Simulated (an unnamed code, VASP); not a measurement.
Zn: VASP beside the unnamed code

```
Zn
1.0
    -1.55851    1.55851    1.55851
     1.55851   -1.55851    1.55851
     1.55851    1.55851   -1.55851
Zn
1
Direct
  0.00000 0.00000 0.00000
```

Alike in both runs: task single point; functional r2SCANh; k mesh 6 × 6 × 6; occupations fermi-dirac, width 0.05 eV; no spin polarisation.

|  | VASP | unnamed code |
| --- | --- | --- |
| version | VASP 6.6.1 | unnamed code |
| potentials or method | VASP PAW PBE potentials, release 64 (Zn) | unnamed-code PAW |
| plane-wave cutoff (eV) | 520 | 500 |
| valence electrons in the cell | 12 | 12 |

The unnamed code gave:

```
gap on the k mesh at the Fermi level (eV) : none
pressure (GPa)                            : -2.1
```

Q: What did VASP give for the same quantities?

A: gap on the k mesh at the Fermi level (eV): none; pressure (GPa): -1.8.

VASP's potentials were made for PBE, not for r2SCANh. A gap of «none» marks a metal or a gap that the smearing closes.

The k mesh is coarse, so the values compare programs but aren't converged.

Run times:

- unnamed code: 6.8 s of wall time on 2 threads of an Intel Xeon at 2.7 GHz, started by `dft run input.yaml --threads 2 --pin off --max-ram 5632MiB --backend cpu --events-out ev --progress --plain --runs-dir out`.

Each time is that of a single run on a shared host, so it is rough. A run may also have computed things that aren't shown. The unnamed code was a development build.
